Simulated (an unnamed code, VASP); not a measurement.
YN: VASP beside the unnamed code

```
CELL_PARAMETERS angstrom
0.00000 3.01085 3.01085
3.01085 0.00000 3.01085
3.01085 3.01085 0.00000
ATOMIC_POSITIONS crystal
Y 0.00000 0.00000 0.00000
N 0.75000 0.75000 0.75000
```

Alike in both runs: task single point; functional PBE; k mesh 6 × 6 × 6; occupations gaussian, width 0.1 eV; no spin polarisation.

|  | VASP | unnamed code |
| --- | --- | --- |
| version | VASP 6.6.1 | unnamed code |
| potentials or method | VASP PAW PBE potentials, release 64 (Y_sv, N), cutoff 600 eV | scalar-relativistic, plane waves, PAW |
| valence electrons in the cell | 16 | 16 |

```tsv
	VASP	unnamed code	unnamed code less VASP
gap on the k mesh at the Fermi level (eV)	1.07	1.07	+0.006
least direct gap on the mesh (eV)	1.77	1.78	+0.005
pressure (GPa)	-20.3	-20.2	+0.08
```

How long it took:

|  | VASP | unnamed code |
| --- | --- | --- |
| wall time | not given | 2 s |
| run on | 1 core | 1 thread |
| processor | AMD EPYC 7R43 (Zen 3) | not recorded |
| launch command | `mpirun -np 1 vasp_std > vasp.out` | `dft run input.yaml --threads 1 --pin off --max-ram 1331MiB --backend cpu --events-out ev --progress --plain --runs-dir out` |

Each time is that of a single run on a host shared with other jobs, which can slow it. A run may also have computed things that aren't shown. The unnamed code was a development build. These times show the scale of the cost.
